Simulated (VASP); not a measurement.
## TiSi16 (a cell with a defect): single point with PBE+D3(BJ)

System: TiSi16 (a cell with a defect).

```xyz
17
Lattice="0.0000 5.4300 5.4300 5.4300 0.0000 5.4300 5.4300 5.4300 0.0000" Properties=species:S:1:pos:R:3 pbc="T T T"
Si    0.0139   -0.0905   -0.1934
Si    1.0893    1.1571    1.4649
Si    2.5281    2.6679    0.2699
Si    4.0658    4.1459    1.4505
Si    2.7444    0.1526    2.5868
Si    4.2456    1.4344    3.8580
Si    5.5145    2.8748    2.6903
Si    6.7537    4.1024    4.1244
Si   -0.1287    2.5393    2.6082
Si    1.2963    3.9015    3.7709
Si    2.6819    5.4053    2.8759
Si    3.9451    6.6931    4.3338
Si    2.8746    2.8408    5.3301
Si    4.1694    4.1825    6.7421
Si    5.5637    5.5648    5.5384
Si    6.9592    6.9894    6.8190
Ti    9.4833    9.3495    9.5032
```

```
Program             : VASP 6.6.1
Task                : single point
Functional          : PBE
Dispersion          : D3(BJ)
Potentials or basis : VASP PAW PBE potentials, release 64 (Si, Ti_sv)
Cutoff              : 520 eV
k mesh              : 2 × 2 × 2
Occupations         : fermi-dirac, width 0.05 eV
Spin                : no spin polarisation
```

| Item | Value |
| --- | --- |
| Pressure | 1.0 GPa |
| Largest force | 2.082 eV/Å |
| Band gap on the k mesh | zero (bands 38 and 39 overlap by 0.42 eV) |
| Dispersion energy per atom | -0.344 eV |

Forces on the atoms (eV/Å):
```
Si   0.942  0.908  1.127
Si   0.731 -0.479 -1.889
Si   0.003 -0.045 -0.017
Si  -0.589 -0.161 -0.602
Si   0.527 -1.027  0.886
Si  -1.162 -0.148  1.130
Si   0.484 -0.456 -0.908
Si   0.976  0.606  0.623
Si  -1.049  0.185  0.556
Si   0.617 -0.515  1.447
Si   0.046  1.334 -1.397
Si   0.091  0.425 -0.040
Si  -0.406 -0.582 -0.566
Si  -0.335 -0.060 -0.066
Si   0.385  0.087 -0.004
Si   0.340 -0.492  0.101
Ti  -1.601  0.420 -0.380
```

Stress tensor (GPa, compression positive):
```
1.85 0.77 0.16
0.77 1.13 0.89
0.16 0.89 0.08
```

Levels at points of the mesh, in eV from the Fermi level:
| k point | band 34 | band 35 | band 36 | band 37 | band 38 | band 39 | band 40 | band 41 | band 42 | band 43 |
| --- | --- | --- | --- | --- | --- | --- | --- | --- | --- | --- |
| (0.00, 0.00, 0.00) | -1.12 | -0.99 | -0.81 | -0.57 | -0.52 | -0.32 | 0.01 | 0.07 | 0.16 | 0.72 |
| (0.50, 0.00, 0.00) | -1.81 | -1.50 | -1.11 | -0.30 | -0.21 | 0.25 | 0.37 | 0.54 | 0.77 | 1.12 |
| (0.00, 0.50, 0.00) | -1.94 | -1.33 | -1.16 | -0.19 | -0.08 | 0.14 | 0.42 | 0.55 | 0.73 | 1.10 |
| (0.00, 0.00, 0.50) | -1.67 | -1.32 | -1.25 | -0.30 | 0.10 | 0.16 | 0.34 | 0.44 | 0.68 | 1.05 |
| (0.50, 0.50, 0.50) | -1.68 | -1.36 | -1.11 | -0.47 | -0.40 | 0.09 | 0.40 | 0.61 | 0.88 | 1.14 |
| (0.50, 0.50, 0.00) | -1.90 | -1.86 | -1.67 | -0.55 | -0.03 | 0.57 | 0.58 | 1.01 | 1.24 | 1.47 |
| (0.00, 0.50, 0.50) | -2.00 | -1.78 | -1.54 | -0.63 | -0.08 | 0.55 | 0.75 | 1.01 | 1.05 | 1.41 |
| (0.50, 0.00, 0.50) | -1.90 | -1.77 | -1.71 | -0.65 | -0.04 | 0.44 | 0.86 | 1.03 | 1.21 | 1.64 |

Wall time 3.3 min on 1 thread of AMD EPYC 9R45 96-Core Processor (Zen 5) (shared host), peak memory 0.47 GiB.

Caveat: the k points lie up to 0.50 Å⁻¹ apart.
